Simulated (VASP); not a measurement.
AlAs, 2 atoms in the cell. It takes space group F-43m (No. 216, cubic). The conventional cell has a = 5.678 Å, b = 5.678 Å, c = 5.678 Å, α = 90.00°, β = 90.00°, γ = 90.00°. Within 3.2 Å of Al (site symmetry -43m) lie 4 As at 2.46 Å. As (site symmetry -43m) has 4 Al at 2.46 Å within 3.2 Å. 

| Item | Value |
| --- | --- |
| Program | VASP 6.6.1 |
| Task | single point |
| Functional | PBE |
| Potentials or basis | VASP PAW PBE potentials, release 64 (Al, As) |
| Cutoff | 500 eV |
| k mesh | 8 × 8 × 8 |
| Occupations | gaussian, width 0.01 eV |
| Spin | no spin polarisation |
| Dipole correction | no |
| Further INCAR settings | ALGO = Normal; EDIFF = 1e-06; NBANDS = 11 |

Potentials or basis: VASP PAW PBE potentials, release 64 (Al, As).

The run is started by

```bash
$ cat potpaw_PBE.64/Al/POTCAR potpaw_PBE.64/As/POTCAR > POTCAR
$ mpirun -np 1 vasp_std > vasp.out
```

Hardware: 1 thread of Intel(R) Xeon(R) 6975P-C (Granite Rapids) (shared host).

Q: How long does it take, and how much memory?

A: Wall time 6.3 s on 1 thread of Intel(R) Xeon(R) 6975P-C (Granite Rapids) (shared host), peak memory 0.16 GiB. Counts: scf iterations 12, k points 29.
